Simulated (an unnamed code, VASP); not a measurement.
## As2Se in VASP and in the unnamed code

Contents of INCAR:

```
PREC = Accurate
ENCUT = 500
EDIFF = 1E-7
ISMEAR = 0
SIGMA = 0.1
LREAL = F
LASPH = T
NELM = 120
ALGO = Normal
ISIF = 3
LWAVE = F
LCHARG = F
GGA = PE
IBRION = 2
NSW = 90
EDIFFG = -0.04
GGA_COMPAT = F
NELMIN = 4
```

The input KPOINTS:

```
Automatic mesh
0
Gamma
  4 4 4
```

The input POSCAR:

```
As2Se
1.0
    0.0000000000      4.4171002000      4.4171002000
    4.4171002000      0.0000000000      4.4171002000
    4.4171002000      4.4171002000      0.0000000000
As Se
4 2
Direct
    0.1250000000      0.6250000000      0.6250000000
    0.6250000000      0.6250000000      0.6250000000
    0.6250000000      0.6250000000      0.1250000000
    0.6250000000      0.1250000000      0.6250000000
    0.0000000000      0.0000000000      0.0000000000
    0.2500000000      0.2500000000      0.2500000000
```

Input for the unnamed code:

```yaml
crystal:
  lattice:
    - [0.0, 4.4171002, 4.4171002]
    - [4.4171002, 0.0, 4.4171002]
    - [4.4171002, 4.4171002, 0.0]
  atoms:
    - { symbol: As, position: [0.125, 0.625, 0.625] }
    - { symbol: As, position: [0.625, 0.625, 0.625] }
    - { symbol: As, position: [0.625, 0.625, 0.125] }
    - { symbol: As, position: [0.625, 0.125, 0.625] }
    - { symbol: Se, position: [0.0, 0.0, 0.0] }
    - { symbol: Se, position: [0.25, 0.25, 0.25] }
basis:
  ecutwfc: 420
kpoints:
  mp_grid: { grid: [4, 4, 4] }
hamiltonian:
  xc: pbe
scf:
  occupations: { method: gaussian, width: 0.1 }
  lower_state_search: "off"
output:
  forces: true
  stress: true
  eigenvalues: true
relax:
  adjacent_minimum: "off"
  f_tol: 0.04
  max_steps: 70
  cell: { stress_tol: 0.4 }
```

Change from the starting cell: species swapped into the ZrIr2 type (Fd-3m, No. 227).

Alike in both runs: task relaxation of cell and atoms; functional PBE; k mesh 4 × 4 × 4; occupations gaussian, width 0.1 eV; no spin polarisation.

|  | VASP | unnamed code |
| --- | --- | --- |
| version | VASP 6.6.1 | unnamed code |
| potentials or method | VASP PAW PBE potentials, release 64 (As, Se), cutoff 500 eV | scalar-relativistic, plane waves, PAW |
| valence electrons in the cell | 32 | 92 |

|  | VASP | unnamed code | unnamed code less VASP |
| --- | --- | --- | --- |
| gap on the k mesh at the Fermi level, each at its own relaxed structure (eV) | none | none | - |
| relaxed volume (Å³/atom) | 20.47 | 20.41 | -0.063 |
| relaxed cell length with the largest relative difference (Å) | 5.579 | 5.574 | -0.0057 |

A gap of «none» marks a metal or a gap that the smearing closes. VASP's potentials hold 32 valence electrons a cell and the unnamed code's 92, so a difference there can come from the potentials and not from the codes.

Noted on VASP's run: the volume moved by over 15 %.

Run times:

- unnamed code: 66 s of wall time on 1 thread of an Intel Xeon at 2.5 GHz (Skylake/Cascade Lake), started by `dft run input.yaml --threads 1 --pin off --max-ram 2560MiB --backend cpu --events-out ev --progress --plain --runs-dir out`.

Each time is that of a single run on a host shared with other jobs, which can slow it. The unnamed code's time covers its whole relaxation, of 6 steps. The unnamed code was a development build.
